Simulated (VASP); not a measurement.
# Si4Ge2Ir (I4/mmm) in VASP: single point with PBE

Aim: the single point of Si4Ge2Ir with PBE.

Everything below comes from runs of VASP 6.6.1. Logs are shortened: lines on timing, memory, paths and dates and some standing lists are left out, and cuts for length are marked.

**1. The cell of the first run**

It takes space group I4/mmm (No. 139, tetragonal). Conventional cell: a = 4.770 Å, b = 4.770 Å, c = 10.451 Å, α = 90.00°, β = 90.00°, γ = 90.00°. Si (site symmetry mmm) has 2 Ir at 2.38 Å and 2 Ge at 2.61 Å and 4 Si at 2.76 Å within 3.2 Å. Within 3.5 Å of Si (site symmetry 4mm) lie 4 Ge at 2.68 Å and 5 Si at 2.76 to 2.80 Å. Within 3.4 Å of Ge (site symmetry -4m2) lie 6 Si at 2.61 to 2.68 Å and 4 Ge at 3.37 Å. Within 3.2 Å of Ir (site symmetry 4/mmm) lie 4 Si at 2.38 Å.

The cell was generated, and may not be a known phase.

**2. Single point, PBE**

INCAR

```
  ALGO = Normal
  EDIFF = 1E-6
  ENCUT = 500
  GGA = PE
  GGA_COMPAT = False
  ISIF = 2
  ISMEAR = 0
  LASPH = True
  LCHARG = False
  LREAL = False
  LWAVE = False
  NBANDS = 36
  NELM = 120
  PREC = Accurate
  SIGMA = 0.2
```

KPOINTS

```
k-points
0
Gamma
  4 4 4
```

POSCAR

```
Si4Ge2Ir
1.0
   -2.3849267203      2.3849267203      5.2256010649
    2.3849267203     -2.3849267203      5.2256010649
    2.3849267203      2.3849267203     -5.2256010649
Si Ge Ir
4 2 1
Direct
    0.5000000000      0.0000000000      0.5000000000
    0.0000000000      0.5000000000      0.5000000000
    0.1338400160      0.1338400160      0.0000000000
    0.8661599840      0.8661599840      0.0000000000
    0.7500000000      0.2500000000      0.5000000000
    0.2500000000      0.7500000000      0.5000000000
    0.5000000000      0.5000000000      0.0000000000
```

Potentials or basis: VASP PAW PBE potentials, release 64 (Si, Ge_d, Ir).

On the command line:

```bash
cat potpaw_PBE.64/Si/POTCAR potpaw_PBE.64/Ge_d/POTCAR potpaw_PBE.64/Ir/POTCAR > POTCAR
mpirun -np 1 vasp_std > vasp.out
```

OUTCAR:

```text
EDIFF = 1E-6
   ENCUT = 500
   GGA = PE
   ISIF = 2
   ISMEAR = 0
   LASPH = True
   LREAL = False
   NELM = 120
   PREC = Accurate

 ion  position               nearest neighbor table
   1  0.500  0.000  0.500-   7 2.38   7 2.38   5 2.61   6 2.61   3 2.76   3 2.76   4 2.76   4 2.76

   2  0.000  0.500  0.500-   7 2.38   7 2.38   5 2.61   6 2.61   3 2.76   3 2.76   4 2.76   4 2.76

   3  0.134  0.134  0.000-   5 2.68   6 2.68   5 2.68   6 2.68   1 2.76   2 2.76   2 2.76   1 2.76
                             4 2.80
   4  0.866  0.866  0.000-   5 2.68   6 2.68   5 2.68   6 2.68   1 2.76   2 2.76   1 2.76   2 2.76
                             3 2.80
   5  0.750  0.250  0.500-   1 2.61   2 2.61   4 2.68   3 2.68   4 2.68   3 2.68
   6  0.250  0.750  0.500-   1 2.61   2 2.61   4 2.68   3 2.68   4 2.68   3 2.68
   7  0.500  0.500  0.000-   1 2.38   2 2.38   1 2.38   2 2.38

  LATTYP: Found a body centered tetragonal cell.
 ALAT       =     4.7698534406
 C/A-ratio  =     2.1910950221

  Lattice vectors:

 A1 = (  -2.3849267203,   2.3849267203,   5.2256010649)
 A2 = (   2.3849267203,  -2.3849267203,   5.2256010649)
 A3 = (   2.3849267203,   2.3849267203,  -5.2256010649)

Analysis of symmetry for initial positions (statically):
=====================================================================
 Subroutine PRICEL returns:
 Original cell was already a primitive cell.

 Routine SETGRP: Setting up the symmetry group for a
 body centered tetragonal supercell.

 Subroutine GETGRP returns: Found 16 space group operations
 (whereof 16 operations were pure point group operations)
 out of a pool of 16 trial point group operations.

The static configuration has the point symmetry D_4h.

Analysis of symmetry for dynamics (positions and initial velocities):
=====================================================================
 Subroutine PRICEL returns:
 Original cell was already a primitive cell.

 Routine SETGRP: Setting up the symmetry group for a
 body centered tetragonal supercell.

 Subroutine GETGRP returns: Found 16 space group operations
 (whereof 16 operations were pure point group operations)
 out of a pool of 16 trial point group operations.

The dynamic configuration has the point symmetry D_4h.

 Subroutine INISYM returns: Found 16 space group operations
 (whereof 16 operations are pure point group operations),
 and found     1 'primitive' translations

[... 97 lines left out ...]
   NFREE  =      0    steps in history (QN), initial steepest desc. (CG)
   ISIF   =      2    stress and relaxation
   ISYM   =      2    0-nonsym 1-usesym 2-fastsym
   POTIM  = 0.5000    time-step for ionic-motion
   TEBEG  =    0.0;   TEEND  =   0.0 temperature during run
   PSTRESS=    0.0 pullay stress
   NELECT =      53.0000    total number of electrons
   NUPDOWN=      -1.0000    fix difference up-down
   EMIN   =  10.00;   EMAX   =-10.00  energy-range for DOS
   EFERMI =   0.00;   METHOD = LEGACY
   ISMEAR =     0;   SIGMA  =   0.20  broadening in eV -4-tet -1-fermi 0-gaus
   EFERMI_NEDOS =   21; number of points for ismear=-14 and -15
   IALGO  =     38    algorithm
   IMIX   =      4    mixing-type and parameters
     AMIX     =   0.40;   BMIX     =  1.00
     AMIX_MAG =   1.60;   BMIX_MAG =  1.00
  volume/ion in A,a.u.               =      16.98       114.62
  Fermi-wavevector in a.u.,A,eV,Ry     =   1.250599  2.363289 21.279477  1.563997
  Thomas-Fermi vector in A             =   2.384586
   LORBIT       =      0    0 simple, 1 ext, 2 COOP (PROOUT), +10 PAW based schemes
   GGA     = PE    functional components
   LHFCALC =     F    Hartree Fock is set to
   AEXX    =    0.0000 exact exchange contribution
   IVDW    =     0    specifies the selected vdW correction
   LEPSILON=     F    determine dielectric tensor
   LRPA    =     F    only Hartree local field effects (RPA)
 non-spin polarized calculation
 Gauss-broadening in eV      SIGMA  =   0.20
  energy-cutoff  :      500.00
  volume of cell :      118.89
 maximum number of plane-waves:      3051
 NGX is ok and might be reduce to    48

 number of electron      53.0000003 magnetization

 Free energy of the ion-electron system (eV)
  ---------------------------------------------------
  ext. energy  EPLUGINS =         0.00000000
  ---------------------------------------------------
  free energy    TOTEN  =       -36.91343282 eV

  energy without entropy =      -36.84531802  energy(sigma->0) =      -36.87937542

 E-fermi :   7.5811     XC(G=0): -11.1274

 val. band max:        7.5487427641   @ k =   0.5000   0.2500  -0.0000
 cond. band min:       7.5872348891   @ k =   0.5000   0.5000   0.2500
 fundamental gap:      0.0384921250
 Fermi energy:         7.5811429679

 k-point     1 :       0.0000    0.0000    0.0000
  band No.  band energies     occupation
      1     -16.9609      2.00000
      2     -16.9510      2.00000
      3     -16.9492      2.00000
      4     -16.9424      2.00000
      5     -16.9375      2.00000
      6     -16.9375      2.00000
[... 496 lines left out ...]
     35      12.0586      0.00000
     36      12.4155      0.00000

------------------------ aborting loop because EDIFF is reached ----------------------------------------

  FORCE on cell =-STRESS in cart. coord.  units (eV):
  Direction    XX          YY          ZZ          XY          YZ          ZX
  --------------------------------------------------------------------------------------
  -------------------------------------------------------------------------------------
  Total        0.0502298      0.0502298      0.2256456      0.0000000      0.0000000      0.0000000
  in kB        0.6769016      0.6769016      3.0408227      0.0000000      0.0000000      0.0000000
  external PRESSURE =       1.4648753 kB  Pullay stress =       0.0000000 kB

 VOLUME and BASIS-vectors are now :
 -----------------------------------------------------------------------------
  energy-cutoff  :      500.00
  volume of cell :      118.89
      direct lattice vectors                 reciprocal lattice vectors
    -2.384926720  2.384926720  5.225601065     0.000000000  0.209650047  0.095682773
     2.384926720 -2.384926720  5.225601065     0.209650047  0.000000000  0.095682773
     2.384926720  2.384926720 -5.225601065     0.209650047  0.209650047  0.000000000

 POSITION                                       TOTAL-FORCE (eV/Angst)
 -----------------------------------------------------------------------------------
      0.00000      2.38493      0.00000        -0.000000     -0.000000      0.000000
      2.38493      0.00000      0.00000        -0.000000     -0.000000      0.000000
      0.00000      0.00000      1.39879        -0.000000     -0.000000      0.008785
      0.00000      0.00000      9.05241         0.000000      0.000000     -0.008785
      0.00000      2.38493      2.61280        -0.000000     -0.000000     -0.000000
      2.38493      0.00000      2.61280        -0.000000     -0.000000     -0.000000
      0.00000      0.00000      5.22560        -0.000000     -0.000000      0.000000
 -----------------------------------------------------------------------------------
    total drift:                                0.000000     -0.000000      0.000000

  FREE ENERGIE OF THE ION-ELECTRON SYSTEM (eV)
  ---------------------------------------------------
  free  energy   TOTEN  =       -36.9134328202 eV

  energy  without entropy=      -36.8453180230  energy(sigma->0) =      -36.87937542
```

stdout:

```text
POSCAR found type information on POSCAR SiGeIr
 POSCAR found :  3 types and       7 ions
 scaLAPACK will be used
 LDA part: xc-table for (Slater+PW92), standard interpolation
 POSCAR, INCAR and KPOINTS ok, starting setup
 FFT: planning ... GRIDC
 FFT: planning ... GRID_SOFT
 FFT: planning ... GRID
 WAVECAR not read
 entering main loop
```

It took 68 s on 1 thread of Intel Xeon 8481C, shared host; peak memory 0.35 GiB.

What came out:

* Free energy: -36.9134 eV
* Pressure: 0.1 GPa
* Largest force: 0.009 eV/Å
* Band gap on the k mesh: zero (an odd number of electrons rules out a gap without spin polarisation)

Forces on the atoms (eV/Å):
```
Si   0.000  0.000  0.000
Si   0.000  0.000  0.000
Si   0.000  0.000  0.009
Si   0.000  0.000 -0.009
Ge   0.000  0.000  0.000
Ge   0.000  0.000  0.000
Ir   0.000  0.000  0.000
```

Stress tensor (GPa, compression positive):
```
0.07 0.00 0.00
0.00 0.07 0.00
0.00 0.00 0.30
```

Levels at points of the mesh, in eV from the Fermi level:
```tsv
k point	band 22	band 23	band 24	band 25	band 26	band 27	band 28	band 29	band 30	band 31
(0.00, 0.00, 0.00)	-2.45	-1.17	-1.17	-0.96	-0.83	-0.17	-0.17	1.38	3.29	3.46
(0.50, 0.00, 0.00)	-2.47	-1.25	-1.21	-1.01	-0.67	-0.04	0.43	1.24	2.27	2.82
(0.50, 0.50, 0.00)	-1.72	-1.32	-0.84	-0.53	1.16	1.41	2.54	2.76	2.81	2.97
(0.50, 0.50, 0.50)	-2.24	-1.95	-1.73	-0.80	-0.80	-0.70	-0.70	-0.16	0.94	1.05
```

Caveat: the k points lie up to 0.36 Å⁻¹ apart, too coarse for converged energies and pressures of a metal; spin-orbit coupling is left out, which moves the levels of the heavy elements; an odd number of electrons without spin polarisation forces a metal; a magnetic or distorted state may lie lower.

The gap in the log of VASP goes by the Fermi energy; the results here count the filled bands.